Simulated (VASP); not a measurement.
# TmTaSe4: single point with PBE

The system is TmTaSe4.

```
Tm Ta Se
1.0
     4.56874    0.00000    0.00000
     0.00000    4.56874    0.00000
     0.00000    0.00000    6.46763
Tm Ta Se
1 1 4
Cartesian
  0.0000 0.0000 0.0000
  2.2844 2.2844 3.2338
  2.2844 0.0000 4.8279
  0.0000 2.2844 1.6398
  2.2844 0.0000 1.6398
  0.0000 2.2844 4.8279
```

The cell was built from a structure type or drawn by symmetry, and may not be a known phase.

* Program: VASP 6.6.1
* Task: single point
* Functional: PBE
* Potentials or basis: VASP PAW PBE potentials, release 64 (Tm_3, Ta_pv, Se), 4f in core
* Cutoff: 500 eV
* k mesh: 4 × 4 × 4
* Occupations: gaussian, width 0.1 eV
* Spin: no spin polarisation
* Dipole correction: no
* Mended: yes
* Further INCAR settings: ALGO = Normal; EDIFF = 1e-06; NBANDS = 31

```json
{
  "Pressure": "4.8 GPa",
  "Largest force": "0.962 eV/Å",
  "Band gap on the k mesh": "zero (bands 22 and 23 overlap by 0.94 eV)"
}
```

Forces in eV/Å, atoms in the order of the input:
```
Tm   0.000  0.000  0.000
Ta   0.000  0.000  0.000
Se   0.000  0.000 -0.962
Se   0.000  0.000  0.962
Se   0.000  0.000  0.962
Se   0.000  0.000 -0.962
```

Stress tensor (GPa, compression positive):
```
5.13 0.00 0.00
0.00 5.13 0.00
0.00 0.00 4.18
```

Levels at points of the mesh, in eV from the Fermi level:
```tsv
k point	band 19	band 20	band 21	band 22	band 23	band 24	band 25	band 26
(0.00, 0.00, 0.00)	-0.52	-0.28	-0.26	-0.26	-0.13	1.06	1.24	2.45
(0.50, 0.00, 0.00)	-2.18	-1.86	-0.91	-0.35	-0.06	1.03	2.15	2.55
(0.50, 0.50, 0.00)	-1.49	-0.72	-0.36	-0.06	1.02	1.15	1.34	2.49
(0.00, 0.00, 0.50)	-0.57	-0.57	-0.53	-0.53	-0.08	-0.07	2.06	2.55
(0.50, 0.00, 0.50)	-2.67	-2.28	-2.27	-2.08	0.03	0.51	1.52	1.56
(0.50, 0.50, 0.50)	-1.97	-0.56	0.03	0.71	0.79	0.90	1.94	1.94
```

Run time: 42 s on 1 thread of Intel(R) Xeon(R) 6975P-C (Granite Rapids) (shared host), peak memory 0.27 GiB.

Caveat: the cell stands under pressure; spin-orbit coupling is left out, which moves the levels of the heavy elements; the 4f electrons are frozen in the core, so they carry no moment and show no levels; the run has no spin polarisation. Spin polarisation is off, so any magnetic state and its effect on volume and gap are missing.
